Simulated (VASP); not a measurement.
# Si (Fd-3m) in VASP: vibrations by perturbation theory with PBE

Aim: the vibrations by perturbation theory of Si with PBE.

All numbers are computed with VASP 6.6.1; they aren't measurements. Logs are shortened: lines on timing, memory, paths and dates and some standing lists are left out, and cuts for length are marked.

## Step 1: The cell of the first run

Symmetry: Fd-3m, No. 227, cubic system. Conventional cell: a = 5.470 Å, b = 5.470 Å, c = 5.470 Å, α = 90.00°, β = 90.00°, γ = 90.00°. Si (site symmetry -43m) has 4 Si at 2.37 Å within 3.1 Å.

## Step 2: Vibrations by perturbation theory, PBE

The input, INCAR:

```
PREC     = Accurate       # precision mode
ENCUT    = 500            # plane-wave cutoff, eV
EDIFF    = 1E-8           # SCF threshold, eV
ISMEAR   = 0              # smearing method
SIGMA    = 0.01           # smearing width, eV
LREAL    = F              # projectors in reciprocal space
LASPH    = T              # aspherical terms in the spheres
NELM     = 120            # most SCF steps
ALGO     = Normal         # electronic algorithm
ISIF     = 2              # what is computed and relaxed
LWAVE    = F              # write WAVECAR
LCHARG   = T              # write CHGCAR
GGA      = PE             # functional
NBANDS   = 11             # bands
IBRION   = 8              # ionic algorithm
NSW      = 1              # ionic steps
LEPSILON = T              # dielectric tensor by DFPT
GGA_COMPAT= F
```

The input, KPOINTS:

```
regular mesh
0
Gamma
  10 10 10
```

The input, POSCAR:

```
Si
1.0
    0.0000000000      2.7350874632      2.7350874632
    2.7350874632      0.0000000000      2.7350874632
    2.7350874632      2.7350874632      0.0000000000
Si
2
Direct
    0.7500000000      0.7500000000      0.7500000000
    0.5000000000      0.5000000000      0.5000000000
```

Potentials or basis: VASP PAW PBE potentials, release 64 (Si).

Started as:

```bash
$ cat potpaw_PBE.64/Si/POTCAR > POTCAR
$ mpirun -np 1 vasp_std > vasp.out
```

OUTCAR:

```text
PREC = Accurate
   ENCUT = 500
   EDIFF = 1E-8
   ISMEAR = 0
   LREAL = F
   LASPH = T
   NELM = 120
   ISIF = 2
   GGA = PE
   IBRION = 8
   NSW = 1
   LEPSILON = T

 ion  position               nearest neighbor table
   1  0.750  0.750  0.750-   2 2.37   2 2.37   2 2.37   2 2.37
   2  0.500  0.500  0.500-   1 2.37   1 2.37   1 2.37   1 2.37

  LATTYP: Found a face centered cubic cell.
 ALAT       =     5.4701749264

  Lattice vectors:

 A1 = (   0.0000000000,   2.7350874632,   2.7350874632)
 A2 = (   2.7350874632,   0.0000000000,   2.7350874632)
 A3 = (   2.7350874632,   2.7350874632,   0.0000000000)

Analysis of symmetry for initial positions (statically):
=====================================================================
 Subroutine PRICEL returns:
 Original cell was already a primitive cell.

 Routine SETGRP: Setting up the symmetry group for a
 face centered cubic supercell.

 Subroutine GETGRP returns: Found 48 space group operations
 (whereof 24 operations were pure point group operations)
 out of a pool of 48 trial point group operations.

The static configuration has the point symmetry T_d .
 The point group associated with its full space group is O_h .

Analysis of symmetry for dynamics (positions and initial velocities):
=====================================================================
 Subroutine PRICEL returns:
 Original cell was already a primitive cell.

 Routine SETGRP: Setting up the symmetry group for a
 face centered cubic supercell.

 Subroutine GETGRP returns: Found 48 space group operations
 (whereof 24 operations were pure point group operations)
 out of a pool of 48 trial point group operations.

The dynamic configuration has the point symmetry T_d .
 The point group associated with its full space group is O_h .

 Subroutine INISYM returns: Found 48 space group operations
 (whereof 24 operations are pure point group operations),
 and found     1 'primitive' translations

----------------------------------------------------------------------------------------

                                     Primitive cell

  volume of cell :      40.9208

  direct lattice vectors                    reciprocal lattice vectors
     0.000000000  2.735087463  2.735087463    -0.182809510  0.182809510  0.182809510
     2.735087463  0.000000000  2.735087463     0.182809510 -0.182809510  0.182809510
     2.735087463  2.735087463  0.000000000     0.182809510  0.182809510 -0.182809510

  length of vectors
     3.867997785  3.867997785  3.867997785     0.316635360  0.316635360  0.316635360

  position of ions in fractional coordinates (direct lattice)
     0.750000000  0.750000000  0.750000000
     0.500000000  0.500000000  0.500000000

  ion indices of the primitive-cell ions
   primitive index   ion index
                 1           1
                 2           2

----------------------------------------------------------------------------------------

 KPOINTS: regular mesh

Automatic generation of k-mesh.
 Grid dimensions read from file:
 generate k-points for:   10   10   10

 Generating k-lattice:

[... 479 lines left out ...]
 ------------------------------------------------------
          14.001258     0.000000     0.000000
           0.000000    14.001258    -0.000000
          -0.000000     0.000000    14.001258
 ------------------------------------------------------

 Free energy of the ion-electron system (eV)
  ---------------------------------------------------
  ---------------------------------------------------
  free energy    TOTEN  =        -1.50569225 eV

  energy without entropy =       -1.50569225

------------------------ aborting loop because EDIFF is reached ----------------------------------------

--------------------------------------- Ionic step        2  -------------------------------------------

------------------------ aborting loop because EDIFF is reached ----------------------------------------

--------------------------------------- Ionic step        3  -------------------------------------------

------------------------ aborting loop because EDIFF is reached ----------------------------------------

 PIEZOELECTRIC TENSOR FIELD DIRECTION 3  (e Angst)
 -----------------------------------------------------------------------------
     0.00149 -0.00000  0.00000           (  0.00000 -0.00000  0.00000)
    -0.00000  0.00149  0.00000           ( -0.00000  0.00000  0.00000)
     0.00000  0.00000 -0.00738           (  0.00000  0.00000  0.00000)

 PIEZOELECTRIC TENSOR FIELD DIRECTION 3  (C/m^2)
 -----------------------------------------------------------------------------
     0.00058 -0.00000  0.00000
    -0.00000  0.00058  0.00000
     0.00000  0.00000 -0.00289

--------------------------------------- Ionic step        4  -------------------------------------------

 Free energy of the ion-electron system (eV)
  ---------------------------------------------------
  ---------------------------------------------------
  free energy    TOTEN  =        -0.01734977 eV

  energy without entropy =       -0.01734977

------------------------ aborting loop because EDIFF is reached ----------------------------------------

 INTERNAL STRAIN TENSOR  FOR ION    1  DIRECTION 1   (eV/Angst):
 -----------------------------------------------------------------------------
     0.00420  0.00000  0.00000
     0.00000 -0.00120 -8.70911
     0.00000 -8.70911 -0.00120

 MACROSCOPIC STATIC DIELECTRIC TENSOR (including local field effects in DFT)
 ------------------------------------------------------
          13.385973    -0.000000    -0.000000
           0.000000    13.385973     0.000000
          -0.000000     0.000000    13.385973
 ------------------------------------------------------

 PIEZOELECTRIC TENSOR (including local field effects)  for field in x, y, z        (e  Angst)
          XX          YY          ZZ          XY          YZ          ZX
  --------------------------------------------------------------------------------
  x    -0.00000     0.00000     0.00000     0.00000    -0.00000    -0.00000
  y    -0.00000     0.00000     0.00000    -0.00000     0.00000    -0.00000
  z    -0.00000     0.00000     0.00000    -0.00000    -0.00000     0.00000

 PIEZOELECTRIC TENSOR (including local field effects)  for field in x, y, z        (C/m^2)
          XX          YY          ZZ          XY          YZ          ZX
  --------------------------------------------------------------------------------
  x    -0.00000     0.00000     0.00000     0.00000    -0.00000    -0.00000
  y    -0.00000     0.00000     0.00000    -0.00000     0.00000    -0.00000
  z    -0.00000     0.00000     0.00000    -0.00000    -0.00000     0.00000

 BORN EFFECTIVE CHARGES (including local field effects) (in |e|, cummulative output)
 ---------------------------------------------------------------------------------
 ion    1
    1     0.00000     0.00000     0.00000
    2    -0.00000     0.00000     0.00000
    3     0.00000     0.00000     0.00000
 ion    2
    1    -0.00000    -0.00000     0.00000
    2     0.00000    -0.00000    -0.00000
    3    -0.00000    -0.00000    -0.00000

 INTERNAL STRAIN TENSOR FOR ION    2 for displacements in x,y,z  (eV/Angst):
          X           Y           Z          XY          YZ          ZX
  --------------------------------------------------------------------------------
  x     0.00000    -0.00000    -0.00000     0.00000     8.70911     0.00000
  y     0.00000    -0.00000     0.00000     0.00000     0.00000     8.70911
  z    -0.00000    -0.00000     0.00000     8.70911     0.00000     0.00000

 SECOND DERIVATIVES (NOT SYMMETRIZED)
 ------------------------------------
               1X          1Y          1Z          2X          2Y          2Z
  1X   -13.029578    0.000000    0.000000   13.029578    0.000000    0.000000
  1Y     0.000000  -13.029578    0.000000    0.000000   13.029578    0.000000
  1Z     0.000000    0.000000  -13.029578    0.000000    0.000000   13.029578
  2X    13.029578    0.000000    0.000000  -13.029578    0.000000    0.000000
  2Y     0.000000   13.029578    0.000000    0.000000  -13.029578    0.000000
  2Z     0.000000    0.000000   13.029578    0.000000    0.000000  -13.029578

 Eigenvectors and eigenvalues of the dynamical matrix
 ----------------------------------------------------

   1 f  =   15.058915 THz    94.617954 2PiTHz  502.311338 cm-1    62.278640 meV
             X         Y         Z           dx          dy          dz
      4.102631  4.102631  4.102631     0.000000   -0.707107    0.000000
      2.735087  2.735087  2.735087     0.000000    0.707107    0.000000
[... 21 lines left out ...]
   6 f  =    0.000000 THz     0.000000 2PiTHz    0.000000 cm-1     0.000000 meV
             X         Y         Z           dx          dy          dz
      4.102631  4.102631  4.102631     0.000000    0.000000    0.707107
      2.735087  2.735087  2.735087     0.000000    0.000000    0.707107

--------------------------------------------------------------------------------------------------------

 MACROSCOPIC STATIC DIELECTRIC TENSOR IONIC CONTRIBUTION
 ------------------------------------------------------
           0.000000     0.000000     0.000000
           0.000000     0.000000     0.000000
           0.000000     0.000000     0.000000
 ------------------------------------------------------

 ELASTIC MODULI CONTR FROM IONIC RELAXATION (kBar)
 Direction    XX          YY          ZZ          XY          YZ          ZX
 --------------------------------------------------------------------------------
 XX          -0.0000      0.0000      0.0000      0.0000     -0.0000     -0.0000
 YY           0.0000     -0.0000      0.0000      0.0000      0.0000      0.0000
 ZZ           0.0000      0.0000     -0.0000     -0.0000      0.0000     -0.0000
 XY           0.0000      0.0000     -0.0000   -227.9208      0.0000      0.0000
 YZ          -0.0000      0.0000      0.0000      0.0000   -227.9208      0.0000
 ZX          -0.0000      0.0000     -0.0000      0.0000      0.0000   -227.9208
 --------------------------------------------------------------------------------

 PIEZOELECTRIC TENSOR IONIC CONTR  for field in x, y, z        (C/m^2)
          XX          YY          ZZ          XY          YZ          ZX
  --------------------------------------------------------------------------------
  x    -0.00000     0.00000     0.00000     0.00000    -0.00000    -0.00000
  y    -0.00000     0.00000    -0.00000    -0.00000     0.00000    -0.00000
  z     0.00000     0.00000    -0.00000    -0.00000    -0.00000    -0.00000
```

Wall time 4 min (1 thread of Intel Xeon (Emerald Rapids), shared host); peak memory 0.28 GiB.

What came out:

```
Electronic dielectric tensor (diagonal) : 13.39
Born charges (mean of the diagonal)     : Si +0.00 e
Highest phonon frequency at Γ           : 502 cm⁻¹
```

Phonon frequencies in cm⁻¹ (negative: imaginary):
```tsv
q point	frequencies
(0.000, 0.000, 0.000)	0 0 0 502 502 502
```

Electronic dielectric tensor:
```
13.39  0.00  0.00
 0.00 13.39  0.00
 0.00  0.00 13.39
```

Born effective charge tensors (e):
atom 1, Si
```
0.00 0.00 0.00
0.00 0.00 0.00
0.00 0.00 0.00
```
atom 2, Si
```
0.00 0.00 0.00
0.00 0.00 0.00
0.00 0.00 0.00
```
